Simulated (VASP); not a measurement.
A run of VASP 6.6.1 is set up as follows.

File INCAR:

```
PREC     = Accurate       # precision mode
ENCUT    = 520            # plane-wave cutoff, eV
EDIFF    = 1E-7           # SCF threshold, eV
ISMEAR   = 0              # smearing method
SIGMA    = 0.1            # smearing width, eV
LREAL    = False          # projectors in reciprocal space
LASPH    = True           # aspherical terms in the spheres
NELM     = 150            # most SCF steps
ALGO     = Normal         # electronic algorithm
ISIF     = 2              # what is computed and relaxed
LWAVE    = False          # write WAVECAR
LCHARG   = True           # write CHGCAR
ISPIN    = 2              # spin polarisation
MAGMOM   = 0 0.29 0 0 0   # initial moments
LORBIT   = 11             # projections on sites
LMAXMIX  = 4              # l up to which the mixer works
GGA      = PE             # functional
LELF     = True           # ELF
LVHAR    = True         
NBANDS   = 32             # bands
```

The input KPOINTS:

```
regular mesh
0
Gamma
  10 10 10
```

Contents of POSCAR:

```
SrVO3
1.0
    3.7394384395      0.0000000000      0.0000000000
    0.0000000000      3.7394384395      0.0000000000
    0.0000000000      0.0000000000      3.7394384395
Sr V O
1 1 3
Direct
    0.5000000000      0.5000000000      0.5000000000
    0.0000000000      0.0000000000      0.0000000000
    0.5000000000      0.0000000000      0.0000000000
    0.0000000000      0.5000000000      0.0000000000
    0.0000000000      0.0000000000      0.5000000000
```

Potentials or basis: VASP PAW PBE potentials, release 64 (Sr_sv, V_sv, O).

Run with:

```sh
$ cat potpaw_PBE.64/Sr_sv/POTCAR potpaw_PBE.64/V_sv/POTCAR potpaw_PBE.64/O/POTCAR > POTCAR
$ mpirun -np 1 vasp_std > vasp.out
```

(1) Estimate the net moment.

(2) Predict the pressure.

(3) Estimate the site moments.

Results:

(1) 0.27 μB per cell.

(2) 22.2 GPa.

(3) Sr +0.00; V +0.24; O +0.00 μB.

Caveat: the cell stands under pressure; a moment this small can come from the mesh or the smearing.

The PBE single point behind this (5 atoms in its input) needed 91 s on one MPI rank of AMD EPYC 9R45 (Zen 5). The host was shared with other jobs, which can slow a run.
